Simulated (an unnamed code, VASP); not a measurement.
LiCl: VASP beside the unnamed code

```xyz
2
Lattice="3.4326 0.0000 0.0000 0.0000 3.4326 0.0000 0.0000 0.0000 5.2864" Properties=species:S:1:pos:R:3 pbc="T T T"
Li    0.0000    0.0000    0.0000
Cl    1.7163    1.7163    0.0000
```

Change from the starting cell: ordered vacancies on the cation sites of cuprite (Cmme, No. 67).

Alike in both runs: functional PBE; k mesh 8 × 8 × 6; occupations gaussian, width 0.02 eV; no spin polarisation.

The unnamed code relaxed the structure, and its values are those at the end. VASP's run is a single point on that final structure, the one shown.

|  | VASP | unnamed code |
| --- | --- | --- |
| version | VASP 6.6.1 | unnamed code |
| potentials or method | VASP PAW PBE potentials, release 64 (Li_sv, Cl) | scalar-relativistic, plane waves, PAW |
| plane-wave cutoff (eV) | 520 | 420 |
| valence electrons in the cell | 10 | 10 |

```csv
,VASP,unnamed code,unnamed code less VASP
gap on the k mesh at the Fermi level (eV),4.84,4.84,-0.001
least direct gap on the mesh (eV),5.29,5.29,-0.001
```

With one functional, cell and mesh, what is left measures potentials, basis and numerics.

Noted on VASP's run: the cutoff is under 1.25 times that of the potentials, so the pressure is a little rough.

Run times:

- unnamed code: 15 s of wall time on 1 thread of an Arm Neoverse V1, started by `dft run input.yaml --threads 1 --pin off --max-ram 2048MiB --backend cpu --events-out ev --progress --plain --runs-dir out`.

Each time is that of a single run on a host shared with other jobs, which can slow it. The unnamed code's time covers its whole relaxation, of 7 steps. The unnamed code was a development build. These times show the scale of the cost.
